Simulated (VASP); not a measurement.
# SiC (F-43m) in VASP: a series of runs

Runs on SiC. Level: PBE. Tasks: single point.

Everything below comes from runs of VASP 6.6.1. Logs are shortened: lines on timing, memory, paths and dates and some standing lists are left out, and cuts for length are marked.

## 1. The cell of the first run

The structure is cubic, space group F-43m (No. 216). Conventional cell: a = 4.380 Å, b = 4.380 Å, c = 4.380 Å, α = 90.00°, β = 90.00°, γ = 90.00°. Within 2.5 Å of Si (site symmetry -43m) lie 4 C at 1.90 Å. Within 2.5 Å of C (site symmetry -43m) lie 4 Si at 1.90 Å.

## 2. Single point, PBE

INCAR reads:

```
SYSTEM = SiC
PREC = Accurate ; ENCUT = 600
EDIFF = 1E-6 ; ISMEAR = 0
SIGMA = 0.02 ; LREAL = .FALSE.
LASPH = .TRUE. ; NELM = 120
ALGO = Normal ; ISIF = 2
LWAVE = .FALSE. ; LCHARG = .TRUE.
GGA = PE ; LELF = .TRUE.
LVHAR = .TRUE. ; NBANDS = 11
GGA_COMPAT = .FALSE.
```

KPOINTS reads:

```
regular mesh
0
G
  10 10 10
  0 0 0
```

POSCAR reads:

```
SiC
1.0
    0.0000000000      2.1898716730      2.1898716730
    2.1898716730      0.0000000000      2.1898716730
    2.1898716730      2.1898716730      0.0000000000
Si C
1 1
Direct
    0.7500000000      0.7500000000      0.7500000000
    0.0000000000      0.0000000000      0.0000000000
```

Potentials or basis: VASP PAW PBE potentials, release 64 (Si, C).

Run with:

```sh
$ cat potpaw_PBE.64/Si/POTCAR potpaw_PBE.64/C/POTCAR > POTCAR
$ mpirun -np 1 vasp_std > vasp.out
```

OUTCAR:

```text
SYSTEM = SiC
   PREC = Accurate
   ENCUT = 600
   EDIFF = 1E-6
   ISMEAR = 0
   LREAL = .FALSE.
   LASPH = .TRUE.
   NELM = 120
   ISIF = 2
   GGA = PE

 ion  position               nearest neighbor table
   1  0.750  0.750  0.750-   2 1.90   2 1.90   2 1.90   2 1.90
   2  0.000  0.000  0.000-   1 1.90   1 1.90   1 1.90   1 1.90

  LATTYP: Found a face centered cubic cell.
 ALAT       =     4.3797433460

  Lattice vectors:

 A1 = (   0.0000000000,   2.1898716730,   2.1898716730)
 A2 = (   2.1898716730,   0.0000000000,   2.1898716730)
 A3 = (   2.1898716730,   2.1898716730,   0.0000000000)

Analysis of symmetry for initial positions (statically):
=====================================================================
 Subroutine PRICEL returns:
 Original cell was already a primitive cell.

 Routine SETGRP: Setting up the symmetry group for a
 face centered cubic supercell.

 Subroutine GETGRP returns: Found 24 space group operations
 (whereof 24 operations were pure point group operations)
 out of a pool of 48 trial point group operations.

The static configuration has the point symmetry T_d .

Analysis of symmetry for dynamics (positions and initial velocities):
=====================================================================
 Subroutine PRICEL returns:
 Original cell was already a primitive cell.

 Routine SETGRP: Setting up the symmetry group for a
 face centered cubic supercell.

 Subroutine GETGRP returns: Found 24 space group operations
 (whereof 24 operations were pure point group operations)
 out of a pool of 48 trial point group operations.

The dynamic configuration has the point symmetry T_d .

 Subroutine INISYM returns: Found 24 space group operations
 (whereof 24 operations are pure point group operations),
 and found     1 'primitive' translations

----------------------------------------------------------------------------------------

                                     Primitive cell

  volume of cell :      21.0032

  direct lattice vectors                    reciprocal lattice vectors
     0.000000000  2.189871673  2.189871673    -0.228323881  0.228323881  0.228323881
     2.189871673  0.000000000  2.189871673     0.228323881 -0.228323881  0.228323881
     2.189871673  2.189871673  0.000000000     0.228323881  0.228323881 -0.228323881

  length of vectors
     3.096946220  3.096946220  3.096946220     0.395468563  0.395468563  0.395468563

  position of ions in fractional coordinates (direct lattice)
     0.750000000  0.750000000  0.750000000
     0.000000000  0.000000000  0.000000000

  ion indices of the primitive-cell ions
   primitive index   ion index
                 1           1
                 2           2

----------------------------------------------------------------------------------------

 KPOINTS: regular mesh

Automatic generation of k-mesh.
 Grid dimensions read from file:
 generate k-points for:   10   10   10

 Generating k-lattice:

  Cartesian coordinates                     Fractional coordinates (reciprocal lattice)
    -0.022832388  0.022832388  0.022832388     0.100000000  0.000000000  0.000000000
     0.022832388 -0.022832388  0.022832388     0.000000000  0.100000000  0.000000000
     0.022832388  0.022832388 -0.022832388     0.000000000  0.000000000  0.100000000

  Length of vectors
     0.039546856  0.039546856  0.039546856

  Shift w.r.t. Gamma in fractional coordinates (k-lattice)
     0.000000000  0.000000000  0.000000000

 Subroutine IBZKPT returns following result:
 ===========================================

 Found     47 irreducible k-points:

 Following reciprocal coordinates:
            Coordinates               Weight
  0.000000  0.000000  0.000000      1.000000
  0.100000  0.000000  0.000000      8.000000
  0.200000  0.000000  0.000000      8.000000
  0.300000  0.000000  0.000000      8.000000
  0.400000  0.000000  0.000000      8.000000
  0.500000  0.000000  0.000000      4.000000
[... 16 lines left out ...]
  0.300000  0.300000  0.000000      6.000000
  0.400000  0.300000  0.000000     24.000000
 [... further k-points ...]
   k-points           NKPTS =     47   k-points in BZ     NKDIM =     47   number of bands    NBANDS=     11
   number of dos      NEDOS =    301   number of ions     NIONS =      2
   total plane-waves  NPLWV =  21952
   dimension x,y,z NGX =    28 NGY =   28 NGZ =   28
   dimension x,y,z NGXF=    56 NGYF=   56 NGZF=   56
   ions per type =               1   1
   NGX,Y,Z   is equivalent  to a cutoff of  15.03, 15.03, 15.03 a.u.
   NGXF,Y,Z  is equivalent  to a cutoff of  30.06, 30.06, 30.06 a.u.
 SYSTEM =  SiC
   PREC   = accura    normal or accurate (medium, high low for compatibility)
   ISTART =      0    job   : 0-new  1-cont  2-samecut
   ICHARG =      2    charge: 1-file 2-atom 10-const
   ISPIN  =      1    spin polarized calculation?
   LNONCOLLINEAR =      F non collinear calculations
   LSORBIT =      F    spin-orbit coupling
   LASPH  =      T    aspherical Exc in radial PAW
   ENCUT  =  600.0 eV  44.10 Ry    6.64 a.u.   6.19  6.19  6.19*2*pi/ulx,y,z
   NELM   =    120;   NELMIN=  2; NELMDL= -5     # of ELM steps
   EDIFF  = 0.1E-05   stopping-criterion for ELM
   LREAL  =      F    real-space projection
[... 7 lines left out ...]
   TEBEG  =    0.0;   TEEND  =   0.0 temperature during run
   PSTRESS=    0.0 pullay stress
   NELECT =       8.0000    total number of electrons
   NUPDOWN=      -1.0000    fix difference up-down
   EMIN   =  10.00;   EMAX   =-10.00  energy-range for DOS
   EFERMI =   0.00;   METHOD = LEGACY
   ISMEAR =     0;   SIGMA  =   0.02  broadening in eV -4-tet -1-fermi 0-gaus
   EFERMI_NEDOS =   21; number of points for ismear=-14 and -15
   IALGO  =     38    algorithm
   IMIX   =      4    mixing-type and parameters
     AMIX     =   0.40;   BMIX     =  1.00
     AMIX_MAG =   1.60;   BMIX_MAG =  1.00
  volume/ion in A,a.u.               =      10.50        70.87
  Fermi-wavevector in a.u.,A,eV,Ry     =   1.186705  2.242548 19.160665  1.408269
  Thomas-Fermi vector in A             =   2.322872
   LORBIT       =      0    0 simple, 1 ext, 2 COOP (PROOUT), +10 PAW based schemes
   GGA     = PE    functional components
   LHFCALC =     F    Hartree Fock is set to
   AEXX    =    0.0000 exact exchange contribution
   IVDW    =     0    specifies the selected vdW correction
   LEPSILON=     F    determine dielectric tensor
   LRPA    =     F    only Hartree local field effects (RPA)
 non-spin polarized calculation
 Gauss-broadening in eV      SIGMA  =   0.02
  energy-cutoff  :      600.00
  volume of cell :       21.00
 maximum number of plane-waves:       725
 NGX is ok and might be reduce to    28

 number of electron       8.0000000 magnetization

 Free energy of the ion-electron system (eV)
  ---------------------------------------------------
  ext. energy  EPLUGINS =         0.00000000
  ---------------------------------------------------
  free energy    TOTEN  =       -15.06218781 eV

  energy without entropy =      -15.06218781  energy(sigma->0) =      -15.06218781

 E-fermi :   8.0595     XC(G=0): -11.2911

 val. band max:        7.9395682849   @ k =   0.0000   0.0000   0.0000
 cond. band min:       9.3106125374   @ k =   0.5000   0.5000   0.0000
 fundamental gap:      1.3710442525
 Fermi energy:         8.0594905414

 k-point     1 :       0.0000    0.0000    0.0000
  band No.  band energies     occupation
      1      -7.3468      2.00000
      2       7.9396      2.00000
      3       7.9396      2.00000
      4       7.9396      2.00000
      5      13.9982      0.00000
      6      15.1446      0.00000
      7      15.1446      0.00000
      8      15.1446      0.00000
      9      22.3600      0.00000
     10      22.3600      0.00000
     11      24.1899      0.00000

 k-point     2 :       0.1000    0.0000    0.0000
  band No.  band energies     occupation
      1      -7.1538      2.00000
      2       6.9330      2.00000
      3       7.8063      2.00000
      4       7.8063      2.00000
      5      14.2812      0.00000
      6      15.3857      0.00000
      7      15.3857      0.00000
      8      15.3994      0.00000
      9      21.4261      0.00000
     10      21.4261      0.00000
     11      24.0908      0.00000

 k-point     3 :       0.2000    0.0000    0.0000
  band No.  band energies     occupation
      1      -6.5833      2.00000
      2       4.8278      2.00000
      3       7.5006      2.00000
      4       7.5006      2.00000
      5      14.0115      0.00000
      6      15.7482      0.00000
      7      15.7482      0.00000
      8      16.5842      0.00000
      9      20.7660      0.00000
     10      20.7660      0.00000
     11      23.2145      0.00000

 k-point     4 :       0.3000    0.0000    0.0000
  band No.  band energies     occupation
      1      -5.6716      2.00000
      2       2.5378      2.00000
      3       7.1857      2.00000
      4       7.1857      2.00000
      5      13.6031      0.00000
      6      15.6302      0.00000
      7      15.6302      0.00000
      8      17.5759      0.00000
      9      21.5622      0.00000
     10      21.5622      0.00000
     11      22.9274      0.00000
[... 239 lines left out ...]
 k-point    22 :      -0.2000    0.2000    0.0000
  band No.  band energies     occupation
      1      -5.3655      2.00000
      2       3.1625      2.00000
      3       4.7518      2.00000
      4       7.2925      2.00000
      5      14.4255      0.00000
      6      15.8198      0.00000
      7      16.2211      0.00000
      8      16.9759      0.00000
      9      19.4073      0.00000
     10      23.2140      0.00000
     11      26.9251      0.00000

 k-point    23 :       0.3000    0.3000    0.0000
  band No.  band energies     occupation
      1      -5.1022      2.00000
      2       3.5857      2.00000
      3       5.5988      2.00000
      4       5.5988      2.00000
      5      11.0841      0.00000
      6      13.4957      0.00000
      7      19.3279      0.00000
      8      19.3279      0.00000
      9      20.1788      0.00000
     10      24.9165      0.00000
     11      29.4491      0.00000

 k-point    24 :       0.4000    0.3000    0.0000
  band No.  band energies     occupation
      1      -4.2453      2.00000
      2       2.3763      2.00000
      3       4.8185      2.00000
      4       5.3386      2.00000
      5      10.7984      0.00000
      6      13.5027      0.00000
      7      19.4019      0.00000
      8      19.7306      0.00000
      9      21.5328      0.00000
     10      25.8800      0.00000
     11      28.9669      0.00000

 [... further k-points ...]

------------------------ aborting loop because EDIFF is reached ----------------------------------------

  FORCE on cell =-STRESS in cart. coord.  units (eV):
  Direction    XX          YY          ZZ          XY          YZ          ZX
  --------------------------------------------------------------------------------------
  -------------------------------------------------------------------------------------
  Total       -0.0242754     -0.0242754     -0.0242754     -0.0000000      0.0000000     -0.0000000
  in kB       -1.8517867     -1.8517867     -1.8517867     -0.0000000      0.0000000     -0.0000000
  external PRESSURE =      -1.8517867 kB  Pullay stress =       0.0000000 kB

 VOLUME and BASIS-vectors are now :
 -----------------------------------------------------------------------------
  energy-cutoff  :      600.00
  volume of cell :       21.00
      direct lattice vectors                 reciprocal lattice vectors
     0.000000000  2.189871673  2.189871673    -0.228323881  0.228323881  0.228323881
     2.189871673  0.000000000  2.189871673     0.228323881 -0.228323881  0.228323881
     2.189871673  2.189871673  0.000000000     0.228323881  0.228323881 -0.228323881

 POSITION                                       TOTAL-FORCE (eV/Angst)
 -----------------------------------------------------------------------------------
      3.28481      3.28481      3.28481        -0.000000      0.000000     -0.000000
      0.00000      0.00000      0.00000         0.000000     -0.000000      0.000000
 -----------------------------------------------------------------------------------
    total drift:                               -0.000000     -0.000000     -0.000000

  FREE ENERGIE OF THE ION-ELECTRON SYSTEM (eV)
  ---------------------------------------------------
  free  energy   TOTEN  =       -15.0621878111 eV

  energy  without entropy=      -15.0621878111  energy(sigma->0) =      -15.06218781
```

Wall time 23 s (1 thread of Intel Xeon 8481C, shared host); peak memory 0.15 GiB.

Results:

| Item | Value |
| --- | --- |
| Free energy | -15.0622 eV |
| Pressure | -0.2 GPa |
| Band gap on the k mesh | 1.37 eV (least direct gap 4.53 eV) |

Levels at points of the mesh, in eV from the valence-band top:
```
           k point  band 1  band 2  band 3  band 4  band 5  band 6  band 7  band 8
(0.00, 0.00, 0.00)  -15.29    0.00    0.00    0.00    6.06    7.21    7.21    7.21
(0.50, 0.00, 0.00)  -11.78   -8.45   -1.05   -1.05    5.30    7.17    7.17    9.97
(0.50, 0.50, 0.00)  -10.34   -7.75   -3.16   -3.16    1.37    4.27   13.86   13.86
```

A k mesh can miss the band edges.

(Continued in part 2 of 2.)
